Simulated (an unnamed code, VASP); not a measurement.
BiSb2Se in VASP and in the unnamed code

INCAR

```
SYSTEM = BiSb2Se
PREC = Accurate
ENCUT = 600
EDIFF = 1E-6
ISMEAR = 0
SIGMA = 0.1
LREAL = .False.
LASPH = .True.
NELM = 100
ALGO = Normal
ISIF = 3
LWAVE = .False.
LCHARG = .False.
GGA = PE
IBRION = 2
NSW = 100
EDIFFG = -0.01
```

The input KPOINTS:

```
regular mesh
0
Gamma
  10 10 10
  0 0 0
```

The input POSCAR:

```
BiSb2Se
1.0
    4.8053349800      0.0000000000      0.0000000000
    0.0000000000      4.8053349800      0.0000000000
    0.0000000000      0.0000000000      4.8195899600
Sb Bi Se
2 1 1
Direct
    0.5000000000      0.0000000000      0.5000000000
    0.0000000000      0.5000000000      0.5000000000
    0.0000000000      0.0000000000      0.0000000000
    0.5000000000      0.5000000000      0.0000000000
```

Input for the unnamed code:

```yaml
crystal:
  lattice:
    - [4.80533498, 0.0, 0.0]
    - [0.0, 4.80533498, 0.0]
    - [0.0, 0.0, 4.81958996]
  atoms:
    - { symbol: Sb, position: [0.5, 0.0, 0.5] }
    - { symbol: Sb, position: [0.0, 0.5, 0.5] }
    - { symbol: Bi, position: [0.0, 0.0, 0.0] }
    - { symbol: Se, position: [0.5, 0.5, 0.0] }
basis:
  ecutwfc: 420
kpoints:
  mp_grid: { grid: [10, 10, 10] }
hamiltonian:
  xc: pbe
scf:
  occupations: { method: gaussian, width: 0.1 }
output:
  forces: true
  stress: true
  eigenvalues: true
  write_density: true
  write_potential: true
  elf: true
  volumetric_format: npy
relax:
  adjacent_minimum: "off"
  f_tol: 0.01
  max_steps: 80
  cell: { stress_tol: 0.05 }
```

Change from the starting cell: species swapped into the CePd2Pt type (P4/mmm, No. 123).

Alike in both runs: task relaxation of cell and atoms; functional PBE; k mesh 10 × 10 × 10; occupations gaussian, width 0.1 eV; no spin polarisation.

|  | VASP | unnamed code |
| --- | --- | --- |
| version | VASP 6.6.1 | unnamed code |
| potentials or method | VASP PAW PBE potentials, release 64 (Sb, Bi_d, Se) | scalar-relativistic, plane waves, PAW |
| plane-wave cutoff (eV) | 600 | 420 |
| valence electrons in the cell | 31 | 61 |

|  | VASP | unnamed code | unnamed code less VASP |
| --- | --- | --- | --- |
| gap on the k mesh at the Fermi level, each at its own relaxed structure (eV) | none | none | - |
| relaxed volume (Å³/atom) | 28.26 | 28.34 | +0.077 |
| relaxed length of the cell vector where the two differ most in proportion (Å) | 6.145 | 6.163 | +0.0176 |

A gap of «none» marks a metal or a gap that the smearing closes. VASP's potentials hold 31 valence electrons a cell and the unnamed code's 61, so a difference there can come from the potentials and not from the codes.

Spin-orbit coupling is off throughout.

Run times:

- unnamed code: 18 min of wall time on 1 thread of an Intel Xeon at 2.5 GHz (Skylake/Cascade Lake), started by `dft run input.yaml --threads 1 --pin off --max-ram 2560MiB --backend cpu --events-out ev --progress --plain --runs-dir out`.

Each run was timed once on a host shared with other jobs, which can slow it. The unnamed code's time covers its whole relaxation, of 17 steps. The unnamed code was a development build. These times show the scale of the cost.
